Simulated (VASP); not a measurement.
# Hf32HO64 (a cell with a defect) in VASP: notebook, part 2 of 2

VASP 6.6.1. The steps go on from the part before.

## 3. Single point, PBE

Input file INCAR:

```
SYSTEM = Hf32HO64
PREC = Accurate
ENCUT = 520
EDIFF = 1E-6
ISMEAR = -1
SIGMA = 0.01
LREAL = Auto
LASPH = .True.
NELM = 120
ALGO = Normal
ISIF = 2
LWAVE = .False.
LCHARG = .False.
GGA = PE
NBANDS = 406
NELECT = 706.0
GGA_COMPAT = .False.
```

Input file KPOINTS:

```
regular mesh
0
Gamma
  1 1 1
  0 0 0
```

Input file POSCAR:

```
Hf32HO64
1.0
    7.2095496100      7.2095496100      0.0000000000
   -7.2095496100      7.2095496100      0.0000000000
    0.0000000000      0.0000000000     10.5294135800
Hf O H
32 64 1
Direct
   -0.0130983910      0.2581259025      0.2356065683
    0.2442805162     -0.0028124503      0.2612426589
    0.0100568002     -0.0055106078      0.0108508417
    0.2610102020      0.2283071882     -0.0142317517
    0.0132906361      0.2309162971      0.7605388409
    0.2662585881     -0.0064067109      0.7349896498
   -0.0135273360      0.0227885248      0.4827148218
    0.2307806437      0.2586880736      0.5053500805
   -0.0223204650      0.7597512738      0.2339467418
    0.2319135162      0.5294462493      0.2624546922
    0.0155589470      0.4933555066      0.0113539087
    0.2607947239      0.7297358066     -0.0169268686
    0.0095103028      0.7313842452      0.7621923993
    0.2619429926      0.4895924421      0.7362679736
   -0.0192266518      0.5225499100      0.4821009225
    0.2308160135      0.7565380357      0.5158180898
    0.4783053986      0.2589100015      0.2367447134
    0.7320573109      0.0207669699      0.2626450162
    0.5156065498     -0.0062762589      0.0130265564
    0.7624128132      0.2307242602     -0.0126099140
    0.5150527011      0.2306565722      0.7640833878
    0.7673339944     -0.0046436327      0.7347207839
    0.4885608936      0.0270557816      0.4916158873
    0.7337742697      0.2618066456      0.5081684710
    0.4642973114      0.7611316652      0.2374246183
    0.7280118432      0.5272128920      0.2630967982
    0.5137124648      0.4928867533      0.0123505454
    0.7595368360      0.7286077195     -0.0139342993
    0.5110346969      0.7304396647      0.7625275557
    0.7631666051      0.4925115565      0.7359053703
    0.4843518235      0.5213981044      0.4885560778
    0.7314602555      0.7624743982      0.5131688445
    0.1158955892      0.1470256892      0.3495685654
    0.3892992145      0.4140455592      0.3263362175
    0.1355890524      0.4076135347      0.4138893365
    0.3666794242      0.1605184183      0.3948889431
    0.1205385283      0.3975882898      0.1642989884
    0.3678819959      0.1159575210      0.1433557518
    0.1166494505      0.1430988142      0.0973290670
    0.3822661815      0.3542419621      0.0778150648
    0.1352719036      0.0970607788      0.8527967804
    0.3564330144      0.3403267378      0.8271122541
    0.1084038591      0.3459917935      0.9134103174
    0.3855528640      0.0963008146      0.8920002931
    0.1269326171      0.3576725509      0.6628338746
    0.3787930103      0.1358930936      0.6433208221
    0.1265071397      0.1144252477      0.6031529631
    0.3625368631      0.3945381687      0.5783300232
    0.1024088938      0.6538662267      0.3590574130
    0.4168377586      0.9269865472      0.3365438135
    0.1452875778      0.9090032463      0.4214310670
    0.3585456984      0.6506344021      0.3978179761
    0.1010816264      0.9023003311      0.1646887537
    0.3700062617      0.6095775378      0.1341872450
    0.1198991680      0.6420996110      0.1070652218
    0.3714664778      0.8669533241      0.0783239250
    0.1363902120      0.5998520343      0.8561159585
    0.3522269264      0.8399407491      0.8289177677
    0.1010122739      0.8408113305      0.9195623219
    0.3862246119      0.5968691157      0.8904231873
    0.1307264740      0.8569270390      0.6688839741
    0.3711015451      0.6355297138      0.6443603861
    0.1188059652      0.6135407535      0.6066220071
    0.3688473128      0.8928262302      0.5813151847
    0.6146113474      0.1604659185      0.3568220558
    0.8889687771      0.4130874550      0.3254767204
    0.6417298930      0.4156680600      0.4184952910
    0.8656193989      0.1588684539      0.3914228431
    0.6179908234      0.3934528027      0.1666670215
    0.8699933199      0.1172145343      0.1425554224
    0.6222584270      0.1381763153      0.1069346352
    0.8836350181      0.3571297292      0.0775177073
    0.6359533879      0.0947109788      0.8581033437
    0.8545022690      0.3406936123      0.8267659860
    0.6071183689      0.3415141213      0.9172318977
    0.8838559057      0.0991699952      0.8895066120
    0.6237176028      0.3640076207      0.6636138800
    0.8786749995      0.1363426362      0.6387902753
    0.6289060684      0.1214534260      0.6101054870
    0.8660577758      0.3945176403      0.5805983357
    0.6038133081      0.6616206640      0.3574852456
    0.8923431904      0.9118905973      0.3309524290
    0.6537127497      0.9217508526      0.4265605075
    0.8546341773      0.6560594983      0.3908841617
    0.6108675629      0.8947568640      0.1702914399
    0.8689278580      0.6158410359      0.1400584172
    0.6211037086      0.6367956736      0.1072029312
    0.8694050723      0.8612611517      0.0824560640
    0.6356797925      0.5969357634      0.8562053272
    0.8520094642      0.8416820506      0.8308915718
    0.6000288137      0.8381618585      0.9212966065
    0.8859357166      0.5971401451      0.8911129693
    0.6280529638      0.8628211659      0.6690523595
    0.8710064206      0.6367480978      0.6413648727
    0.6194538136      0.6204286317      0.6075189232
    0.8734508174      0.8918507185      0.5844418545
    0.2725085624      0.7926195545      0.2541643919
```

Potentials or basis: VASP PAW PBE potentials, release 64 (Hf_pv, O, H).

Launch:

```console
$ cat potpaw_PBE.64/Hf_pv/POTCAR potpaw_PBE.64/O/POTCAR potpaw_PBE.64/H/POTCAR > POTCAR
$ mpirun -np 1 vasp_gam > vasp.out
```

It took 18 min on 1 thread of Intel Xeon 8259CL, shared host; peak memory 1 GiB.

The run converged. Its results:

| Quantity | Value |
| --- | --- |
| Free energy | -967.3623 eV |
| Largest force | 0.093 eV/Å |

Forces on the atoms (eV/Å):
```
Hf  -0.014  0.015 -0.051
Hf   0.012 -0.013  0.043
Hf   0.029 -0.018  0.079
Hf  -0.002  0.001 -0.015
Hf  -0.013 -0.001  0.024
Hf   0.030 -0.029 -0.042
Hf   0.010  0.000 -0.037
Hf  -0.028  0.037  0.033
Hf  -0.039  0.043 -0.047
Hf   0.011  0.006  0.019
Hf   0.025 -0.031  0.041
Hf  -0.016  0.001 -0.037
Hf  -0.001  0.003  0.038
Hf   0.021 -0.018 -0.048
Hf   0.005  0.007 -0.042
Hf  -0.024  0.035  0.048
Hf  -0.030  0.024 -0.044
Hf   0.003 -0.004  0.045
Hf   0.020 -0.038  0.048
Hf   0.000  0.001 -0.028
Hf  -0.010 -0.002  0.025
Hf   0.020 -0.029 -0.034
Hf   0.007 -0.016 -0.069
Hf  -0.025  0.031  0.021
Hf  -0.055  0.041 -0.017
Hf   0.011  0.001  0.031
Hf   0.011 -0.035  0.058
Hf  -0.014 -0.003 -0.018
Hf  -0.005 -0.009  0.034
Hf   0.026 -0.028 -0.041
Hf  -0.014  0.005 -0.033
Hf  -0.024  0.034  0.031
O   -0.019 -0.033 -0.001
O   -0.004 -0.005 -0.018
O   -0.013  0.004  0.035
O   -0.005 -0.010  0.047
O   -0.092 -0.006  0.012
O   -0.015  0.022  0.028
O    0.004 -0.017 -0.063
O    0.077 -0.003 -0.020
O   -0.014  0.043 -0.035
O    0.014 -0.002 -0.033
O    0.013 -0.015  0.026
O   -0.011  0.037  0.029
O    0.077 -0.002  0.036
O    0.054 -0.016  0.036
O   -0.027  0.014 -0.040
O   -0.072 -0.004 -0.022
O    0.023 -0.051 -0.025
O   -0.027 -0.024  0.001
O    0.002  0.006  0.012
O   -0.005 -0.040  0.024
O   -0.046 -0.012  0.010
O   -0.036  0.019  0.038
O    0.040 -0.024 -0.028
O    0.082 -0.004 -0.020
O   -0.005  0.035 -0.021
O    0.018 -0.009 -0.021
O    0.016 -0.012  0.014
O   -0.010  0.037  0.029
O    0.078 -0.004  0.014
O    0.028 -0.017  0.031
O   -0.034  0.029 -0.037
O   -0.084 -0.007 -0.008
O    0.009 -0.026 -0.010
O   -0.007  0.011 -0.008
O   -0.020  0.003  0.016
O    0.009 -0.029  0.033
O   -0.091  0.005  0.021
O   -0.031  0.020  0.019
O    0.042 -0.026 -0.040
O    0.072  0.012 -0.028
O   -0.020  0.037 -0.025
O    0.014  0.001 -0.029
O    0.021 -0.015  0.013
O   -0.003  0.033  0.028
O    0.080  0.006  0.040
O    0.042 -0.014  0.045
O   -0.031  0.015 -0.029
O   -0.080 -0.009 -0.031
O    0.028 -0.041 -0.023
O   -0.014  0.008 -0.021
O   -0.006 -0.003  0.005
O    0.009 -0.043  0.028
O   -0.086  0.031  0.001
O   -0.038  0.019  0.035
O    0.069 -0.016 -0.046
O    0.085  0.001 -0.026
O   -0.010  0.043 -0.030
O    0.018 -0.007 -0.031
O    0.021 -0.008  0.015
O   -0.011  0.037  0.024
O    0.078  0.003  0.020
O    0.030 -0.016  0.039
O   -0.036  0.023 -0.023
O   -0.087 -0.006 -0.019
H    0.012  0.013 -0.003
```

Levels at points of the mesh, in eV from the Fermi level:
```
           k point  band 349  band 350  band 351  band 352  band 353  band 354  band 355  band 356  band 357  band 358
(0.00, 0.00, 0.00)     -1.26     -1.19     -1.12     -0.91     -0.25      3.46      3.48      3.51      3.53      3.56
```

Caveat: the k points lie up to 0.62 Å⁻¹ apart; the cell carries a net charge on a neutralising background, which shifts energy and pressure; the cell is charged against a uniform background, so pressure and absolute levels hang on convention; spin-orbit coupling is left out, which moves the levels of the heavy elements.
